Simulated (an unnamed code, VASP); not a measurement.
Mg3HO3: VASP beside the unnamed code

INCAR

```
ALGO     = Normal         # electronic algorithm
DIPOL    = 0.5 0.5 0.316
EDIFF    = 1E-7           # SCF threshold, eV
ENCUT    = 520            # plane-wave cutoff, eV
GGA      = PS             # functional
IDIPOL   = 3            
ISIF     = 2              # what is computed and relaxed
ISMEAR   = 0              # smearing method
ISPIN    = 2              # spin polarisation
LASPH    = T              # aspherical terms in the spheres
LCHARG   = T              # write CHGCAR
LDIPOL   = T            
LELF     = T              # ELF
LORBIT   = 11             # projections on sites
LREAL    = F              # projectors in reciprocal space
LVACPOTAV= T            
LVHAR    = T            
LWAVE    = F              # write WAVECAR
MAGMOM   = 0 0 0 0 0 0 1  # initial moments
NBANDS   = 26             # bands
NELM     = 150            # most SCF steps
PREC     = Accurate       # precision mode
SIGMA    = 0.05           # smearing width, eV
```

KPOINTS

```
k-points
0
Gamma
  9 9 1
```

POSCAR

```
Mg3HO3
1.0
    2.9804137519      0.0000000000      0.0000000000
    0.0000000000      2.9804137519      0.0000000000
    0.0000000000      0.0000000000     21.2399431533
Mg O H
3 3 1
Direct
    0.5000000000      0.5000000000      0.1883244212
    0.0000000000      0.0000000000      0.2877909891
    0.5000000000      0.5000000000      0.3857349348
    0.0000000000      0.0000000000      0.1883244212
    0.5000000000      0.5000000000      0.2873494718
    0.0000000000      0.0000000000      0.3879456312
    0.1666666667      0.0000000000      0.4835202749
```

Input for the unnamed code:

```yaml
crystal:
  lattice:
    - [2.9804137519, 0.0, 0.0]
    - [0.0, 2.9804137519, 0.0]
    - [0.0, 0.0, 21.2399431533]
  atoms:
    - { symbol: Mg, position: [0.5, 0.5, 0.1883244212] }
    - { symbol: O, position: [0.0, 0.0, 0.1883244212] }
    - { symbol: Mg, position: [0.0, 0.0, 0.2877909891] }
    - { symbol: O, position: [0.5, 0.5, 0.2873494718] }
    - { symbol: Mg, position: [0.5, 0.5, 0.3857349348] }
    - { symbol: O, position: [0.0, 0.0, 0.3879456312] }
    - { symbol: H, position: [0.1666666667, 0.0, 0.4835202749], spin: 1.0 }
basis:
  ecutwfc: 420
kpoints:
  mp_grid: { grid: [9, 9, 1] }
hamiltonian:
  xc: pbesol
  pseudopotentials: { kind: paw, paw: { folder: soft_1 } }
scf:
  occupations: { method: gaussian, width: 0.05 }
output:
  forces: true
  eigenvalues: true
  populations: true
magnetization:
  spin_polarized: true
efield:
  axis: 3
  dipole_correction: true
  ramp_width: 0.04
```

Alike in both runs: task single point; functional PBEsol; k mesh 9 × 9 × 1; occupations gaussian, width 0.05 eV; collinear spin.

```csv
,VASP,unnamed code
version,VASP 6.6.1,unnamed code
potentials or method,"VASP PAW PBE potentials, release 64 (Mg, O, H)","scalar-relativistic, plane waves, PAW"
plane-wave cutoff (eV),520,420
valence electrons in the cell,25,49
```

```tsv
	VASP	unnamed code	unnamed code less VASP
gap on the k mesh at the Fermi level (eV)	0.47	0.47	+0.003
least direct gap on the mesh (eV)	1.87	1.87	+0.002
rms of the force components (eV/Å)	0.221	0.219	-0.0023
net moment per atom (μB)	0.14	0.14	0.000
size of the moment on the site where the two differ most (μB)	0.33	0.59	+0.261
```

VASP's potentials were made for PBE, not for PBEsol, and the unnamed code warns of the same on its side. Site moments also hang on the region over which each program counts them. The functional is the same, so the differences come from potentials, cutoffs and numerics. VASP's potentials hold 25 valence electrons a cell and the unnamed code's 49, so a difference there can come from the potentials and not from the codes.

How long it took:

- unnamed code: 14 s of wall time on 1 thread of an AMD EPYC 9R45 (Zen 5), started by `dft run input.yaml --threads 1 --pin off --max-ram 3072MiB --backend cpu --events-out ev --progress --plain --runs-dir out`.

Each run was timed once on a host shared with other jobs, which can slow it. A time includes anything else that the run computed. The unnamed code was a development build.
